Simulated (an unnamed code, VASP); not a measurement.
Two plane-wave programs on KSi2

```
K Si
1.0
     4.37038    0.00000    0.00000
     0.00000    5.19224    0.00000
     0.00000    0.00000    9.23696
K Si
2 4
Direct
  0.50000 0.00000 0.72618
  0.50000 0.00000 0.22618
  0.25049 0.44135 0.97632
  0.74951 0.55865 0.97632
  0.25049 0.55865 0.47632
  0.74951 0.44135 0.47632
```

Alike in both runs: functional PBE; k mesh 4 × 4 × 4; occupations gaussian, width 0.1 eV; no spin polarisation.

The unnamed code relaxed the structure, and its values are those at the end. VASP's run is a single point on that final structure, the one shown.

```csv
,VASP,unnamed code
version,VASP 6.6.1,unnamed code
potentials or method,"VASP PAW PBE potentials, release 64 (K_sv, Si)","scalar-relativistic, plane waves, PAW"
plane-wave cutoff (eV),520,420
valence electrons in the cell,34,34
```

|  | VASP | unnamed code | unnamed code less VASP |
| --- | --- | --- | --- |
| gap on the k mesh at the Fermi level (eV) | none | none | - |
| pressure (GPa) | 0.0 | 0.0 | +0.01 |

A gap of «none» marks a metal or a gap that the smearing closes. With one functional, cell and mesh, what is left measures potentials, basis and numerics.

How long it took:

|  | unnamed code | VASP |
| --- | --- | --- |
| wall time | 138 s | not given |
| run on | 1 thread | 1 core |
| processor | Arm Neoverse V2 | Intel Xeon 8259CL |
| launch command | `dft run input.yaml --threads 1 --pin off --max-ram 2560MiB --backend cpu --events-out ev --progress --plain --runs-dir out` | `mpirun -np 1 vasp_std > vasp.out` |

Each run was timed once on a shared host, so it is rough. The unnamed code's time covers its whole relaxation, of 14 steps. The unnamed code was a development build. These times show the scale of the cost.
